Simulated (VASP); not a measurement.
# InSe (C2/m) in VASP: a series of runs

InSe is run at these levels: LDA, HSE06; tasks: single point.

Everything below comes from runs of VASP 6.6.1. Logs are shortened: lines on timing, memory, paths and dates and some standing lists are left out, and cuts for length are marked.

## Step 1: The cell of the first run

Symmetry: C2/m, No. 12, monoclinic system. Conventional cell: a = 11.881 Å, b = 4.190 Å, c = 5.172 Å, α = 90.00°, β = 109.86°, γ = 90.00°. Within 3.6 Å of In (site symmetry m) lie 3 Se at 2.73 to 2.74 Å and 1 In at 2.86 Å. Se (site symmetry m) has 3 In at 2.73 to 2.74 Å and 3 Se at 3.62 to 3.80 Å within 3.8 Å.

## Step 2: Single point, LDA

Input file INCAR:

```
ALGO     = Normal         # electronic algorithm
EDIFF    = 1E-6           # SCF threshold, eV
ENCUT    = 520            # plane-wave cutoff, eV
ISIF     = 2              # what is computed and relaxed
ISMEAR   = -1             # smearing method
LASPH    = T              # aspherical terms in the spheres
LCHARG   = T              # write CHGCAR
LELF     = T              # ELF
LREAL    = F              # projectors in reciprocal space
LVHAR    = T            
LWAVE    = F              # write WAVECAR
NBANDS   = 27             # bands
NELM     = 60             # most SCF steps
PREC     = Accurate       # precision mode
SIGMA    = 0.05           # smearing width, eV
```

Input file KPOINTS:

```
k-points
0
Gamma
  7 7 6
```

Input file POSCAR:

```
InSe
1.0
    5.9406648870     -2.0949464201      0.0000000000
    5.9406648870      2.0949464201      0.0000000000
   -1.7570304771      0.0000000000      4.8649274559
In Se
2 2
Direct
    0.8882032500      0.8882032500      0.0468413600
    0.1117967500      0.1117967500      0.9531586400
    0.6609275900      0.6609275900      0.6689556200
    0.3390724100      0.3390724100      0.3310443800
```

Potentials or basis: VASP PAW LDA potentials, release 64 (In_d, Se).

Command:

```bash
$ cat potpaw_LDA.64/In_d/POTCAR potpaw_LDA.64/Se/POTCAR > POTCAR
$ mpirun -np 1 vasp_std > vasp.out
```

OUTCAR:

```text
EDIFF = 1E-6
   ENCUT = 520
   ISIF = 2
   ISMEAR = -1
   LASPH = T
   LREAL = F
   NELM = 60
   PREC = Accurate

 ion  position               nearest neighbor table
   1  0.888  0.888  0.047-   4 2.73   4 2.73   3 2.74   2 2.86   2 3.79   2 3.79
   2  0.112  0.112  0.953-   3 2.73   3 2.73   4 2.74   1 2.86   1 3.79   1 3.79
   3  0.661  0.661  0.669-   2 2.73   2 2.73   1 2.74
   4  0.339  0.339  0.331-   1 2.73   1 2.73   2 2.74

  LATTYP: Found a base centered monoclinic cell.
 ALAT       =    11.8813297740
 B/A-ratio  =     0.3526451096
 C/A-ratio  =     0.4353462338
 COS(beta)  =    -0.3396874117

  Lattice vectors:

 A1 = (   5.9406648870,  -2.0949464201,   0.0000000000)
 A2 = (   5.9406648870,   2.0949464201,   0.0000000000)
 A3 = (  -1.7570304771,   0.0000000000,   4.8649274559)

Analysis of symmetry for initial positions (statically):
=====================================================================
 Subroutine PRICEL returns:
 Original cell was already a primitive cell.

 Routine SETGRP: Setting up the symmetry group for a
 base centered monoclinic supercell.

 Subroutine GETGRP returns: Found  4 space group operations
 (whereof  4 operations were pure point group operations)
 out of a pool of  4 trial point group operations.

The static configuration has the point symmetry C_2h.

Analysis of symmetry for dynamics (positions and initial velocities):
=====================================================================
 Subroutine PRICEL returns:
 Original cell was already a primitive cell.

 Routine SETGRP: Setting up the symmetry group for a
 base centered monoclinic supercell.

 Subroutine GETGRP returns: Found  4 space group operations
 (whereof  4 operations were pure point group operations)
 out of a pool of  4 trial point group operations.

The dynamic configuration has the point symmetry C_2h.

 Subroutine INISYM returns: Found  4 space group operations
 (whereof  4 operations are pure point group operations),
 and found     1 'primitive' translations

----------------------------------------------------------------------------------------

                                     Primitive cell

  volume of cell :     121.0917

  direct lattice vectors                    reciprocal lattice vectors
     5.940664887 -2.094946420  0.000000000     0.084165663 -0.238669588  0.030397501
     5.940664887  2.094946420  0.000000000     0.084165663  0.238669588  0.030397501
    -1.757030477  0.000000000  4.864927456     0.000000000  0.000000000  0.205552911

  length of vectors
     6.299230096  6.299230096  5.172492170     0.254894173  0.254894173  0.205552911

  position of ions in fractional coordinates (direct lattice)
     0.888203250  0.888203250  0.046841360
     0.111796750  0.111796750  0.953158640
     0.660927590  0.660927590  0.668955620
     0.339072410  0.339072410  0.331044380

  ion indices of the primitive-cell ions
   primitive index   ion index
                 1           1
                 2           2
                 3           3
                 4           4

----------------------------------------------------------------------------------------

 KPOINTS: k-points

Automatic generation of k-mesh.
 Grid dimensions read from file:
 generate k-points for:    7    7    6

 Generating k-lattice:

  Cartesian coordinates                     Fractional coordinates (reciprocal lattice)
     0.012023666 -0.034095655  0.004342500     0.142857143  0.000000000 -0.000000000
     0.012023666  0.034095655  0.004342500     0.000000000  0.142857143 -0.000000000
     0.000000000  0.000000000  0.034258818     0.000000000  0.000000000  0.166666667

  Length of vectors
     0.036413453  0.036413453  0.034258818

  Shift w.r.t. Gamma in fractional coordinates (k-lattice)
     0.000000000  0.000000000  0.000000000

 Subroutine IBZKPT returns following result:
 ===========================================

 Found     88 irreducible k-points:

 Following reciprocal coordinates:
            Coordinates               Weight
  0.000000  0.000000  0.000000      1.000000
  0.142857  0.000000  0.000000      4.000000
  0.285714  0.000000  0.000000      4.000000
  0.428571  0.000000  0.000000      4.000000
  0.142857  0.142857  0.000000      2.000000
  0.285714  0.142857  0.000000      4.000000
[... 16 lines left out ...]
 -0.142857  0.000000  0.166667      4.000000
  0.142857  0.142857  0.166667      2.000000
 [... further k-points ...]
   k-points           NKPTS =     88   k-points in BZ     NKDIM =     88   number of bands    NBANDS=     27
   number of dos      NEDOS =    301   number of ions     NIONS =      4
   total plane-waves  NPLWV =  92160
   dimension x,y,z NGX =    48 NGY =   48 NGZ =   40
   dimension x,y,z NGXF=    96 NGYF=   96 NGZF=   80
   ions per type =               2   2
   NGX,Y,Z   is equivalent  to a cutoff of  12.67, 12.67, 12.86 a.u.
   NGXF,Y,Z  is equivalent  to a cutoff of  25.34, 25.34, 25.71 a.u.
 SYSTEM =  unknown system
   PREC   = accura    normal or accurate (medium, high low for compatibility)
   ISTART =      0    job   : 0-new  1-cont  2-samecut
   ICHARG =      2    charge: 1-file 2-atom 10-const
   ISPIN  =      1    spin polarized calculation?
   LNONCOLLINEAR =      F non collinear calculations
   LSORBIT =      F    spin-orbit coupling
   LASPH  =      T    aspherical Exc in radial PAW
   ENCUT  =  520.0 eV  38.22 Ry    6.18 a.u.  11.71 11.71  9.62*2*pi/ulx,y,z
   NELM   =     60;   NELMIN=  2; NELMDL= -5     # of ELM steps
   EDIFF  = 0.1E-05   stopping-criterion for ELM
   LREAL  =      F    real-space projection
   EDIFFG = 0.1E-04   stopping-criterion for IOM
   NSW    =      0    number of steps for IOM
   IBRION =     -1    ionic relax: 0-MD 1-quasi-New 2-CG
   NFREE  =      0    steps in history (QN), initial steepest desc. (CG)
   ISIF   =      2    stress and relaxation
   ISYM   =      2    0-nonsym 1-usesym 2-fastsym
   POTIM  = 0.5000    time-step for ionic-motion
   TEBEG  =    0.0;   TEEND  =   0.0 temperature during run
   PSTRESS=    0.0 pullay stress
   NELECT =      38.0000    total number of electrons
   NUPDOWN=      -1.0000    fix difference up-down
   EMIN   =  10.00;   EMAX   =-10.00  energy-range for DOS
   EFERMI =   0.00;   METHOD = LEGACY
   ISMEAR =    -1;   SIGMA  =   0.05  broadening in eV -4-tet -1-fermi 0-gaus
   EFERMI_NEDOS =   21; number of points for ismear=-14 and -15
   IALGO  =     38    algorithm
   IMIX   =      4    mixing-type and parameters
     AMIX     =   0.40;   BMIX     =  1.00
     AMIX_MAG =   1.60;   BMIX_MAG =  1.00
  volume/ion in A,a.u.               =      30.27       204.29
  Fermi-wavevector in a.u.,A,eV,Ry     =   1.112495  2.102310 16.839173  1.237644
  Thomas-Fermi vector in A             =   2.249069
   LORBIT       =      0    0 simple, 1 ext, 2 COOP (PROOUT), +10 PAW based schemes
   GGA     = CA    functional components
   LHFCALC =     F    Hartree Fock is set to
   AEXX    =    0.0000 exact exchange contribution
   IVDW    =     0    specifies the selected vdW correction
   LEPSILON=     F    determine dielectric tensor
   LRPA    =     F    only Hartree local field effects (RPA)
 non-spin polarized calculation
  energy-cutoff  :      520.00
  volume of cell :      121.09
 maximum number of plane-waves:      3282
   NGX = 23   NGY = 23   NGZ = 19

 number of electron      37.9999998 magnetization

 Free energy of the ion-electron system (eV)
  ---------------------------------------------------
  ext. energy  EPLUGINS =         0.00000000
  ---------------------------------------------------
  free energy    TOTEN  =       -16.36670594 eV

  energy without entropy =      -16.36670330  energy(sigma->0) =      -16.36670462

 E-fermi :   3.6548     XC(G=0):  -9.1652

 val. band max:        3.1971427807   @ k =  -0.4286  -0.4286   0.1667
 cond. band min:       4.1041793763   @ k =   0.0000   0.0000   0.5000
 fundamental gap:      0.9070365956
 Fermi energy:         3.6547649717

 k-point     1 :       0.0000    0.0000    0.0000
  band No.  band energies     occupation
      1     -11.1147      2.00000
      2     -11.0401      2.00000
      3     -10.8738      2.00000
      4     -10.8456      2.00000
      5     -10.8155      2.00000
      6     -10.8140      2.00000
[... 19 lines left out ...]
     26       9.6835      0.00000
     27      11.2607      0.00000

 k-point     2 :       0.1429    0.0000    0.0000
  band No.  band energies     occupation
      1     -11.1106      2.00000
      2     -11.0378      2.00000
      3     -10.9220      2.00000
      4     -10.8353      2.00000
      5     -10.8295      2.00000
      6     -10.8025      2.00000
[... 19 lines left out ...]
     26       9.5471      0.00000
     27      11.5133      0.00000

 k-point     3 :       0.2857    0.0000    0.0000
  band No.  band energies     occupation
      1     -11.1064      2.00000
      2     -11.0365      2.00000
      3     -10.9875      2.00000
      4     -10.8596      2.00000
      5     -10.8172      2.00000
      6     -10.8018      2.00000
[... 19 lines left out ...]
     26      10.3352      0.00000
     27      10.6839      0.00000

 k-point     4 :       0.4286    0.0000    0.0000
  band No.  band energies     occupation
      1     -11.1163      2.00000
      2     -11.0466      2.00000
      3     -10.9990      2.00000
      4     -10.8848      2.00000
      5     -10.8160      2.00000
      6     -10.8085      2.00000
[... 19 lines left out ...]
     26       9.9164      0.00000
     27      11.2318      0.00000
[... 516 lines left out ...]
      4     -10.8615      2.00000
      5     -10.8161      2.00000
      6     -10.8005      2.00000
[... 19 lines left out ...]
     26      10.2221      0.00000
     27      10.6134      0.00000

 k-point    23 :      -0.1429    0.0000    0.1667
  band No.  band energies     occupation
      1     -11.1129      2.00000
      2     -11.0375      2.00000
      3     -10.9229      2.00000
      4     -10.8347      2.00000
      5     -10.8308      2.00000
      6     -10.8029      2.00000
[... 19 lines left out ...]
     26       9.3247      0.00000
     27      11.2902      0.00000

 k-point    24 :       0.1429    0.1429    0.1667
  band No.  band energies     occupation
      1     -11.1110      2.00000
      2     -11.0369      2.00000
      3     -10.8844      2.00000
      4     -10.8441      2.00000
      5     -10.8197      2.00000
      6     -10.8190      2.00000
[... 19 lines left out ...]
     26       9.5849      0.00000
     27      10.8545      0.00000

 [... further k-points ...]

------------------------ aborting loop because EDIFF is reached ----------------------------------------

  FORCE on cell =-STRESS in cart. coord.  units (eV):
  Direction    XX          YY          ZZ          XY          YZ          ZX
  --------------------------------------------------------------------------------------
  -------------------------------------------------------------------------------------
  Total       -4.3642565     -3.7037730     -3.1188211      0.0000000      0.0000000     -0.0348581
  in kB      -57.7439524    -49.0050234    -41.2654620      0.0000000      0.0000000     -0.4612114
  external PRESSURE =     -49.3381459 kB  Pullay stress =       0.0000000 kB

 VOLUME and BASIS-vectors are now :
 -----------------------------------------------------------------------------
  energy-cutoff  :      520.00
  volume of cell :      121.09
      direct lattice vectors                 reciprocal lattice vectors
     5.940664887 -2.094946420  0.000000000     0.084165663 -0.238669588  0.030397501
     5.940664887  2.094946420  0.000000000     0.084165663  0.238669588  0.030397501
    -1.757030477  0.000000000  4.864927456     0.000000000  0.000000000  0.205552911

 POSITION                                       TOTAL-FORCE (eV/Angst)
 -----------------------------------------------------------------------------------
     10.47073      0.00000      0.22788        -0.293280      0.000000      0.059662
     -0.34643      0.00000      4.63705         0.293280      0.000000     -0.059662
      6.67732      0.00000      3.25442        -0.021596      0.000000      0.459225
      3.44698      0.00000      1.61051         0.021596      0.000000     -0.459225
 -----------------------------------------------------------------------------------
    total drift:                               -0.000000     -0.000000      0.000000

  FREE ENERGIE OF THE ION-ELECTRON SYSTEM (eV)
  ---------------------------------------------------
  free  energy   TOTEN  =       -16.3667059412 eV

  energy  without entropy=      -16.3667032987  energy(sigma->0) =      -16.36670462
```

Run time: 3.7 min. Hardware: 1 thread of AMD EPYC 9R45 (Zen 5), shared host; peak memory 0.37 GiB.

What came out:

```
Free energy            : -16.3667 eV
Pressure               : -4.9 GPa
Largest force          : 0.460 eV/Å
Band gap on the k mesh : 0.91 eV
```

Forces in eV/Å, atoms in the order of the input:
```
In  -0.293  0.000  0.060
In   0.293  0.000 -0.060
Se  -0.022  0.000  0.459
Se   0.022  0.000 -0.459
```

Caveat: the cell stands under tension; spin-orbit coupling is left out, which moves the levels of the heavy elements.

[end of part 1 of 2]
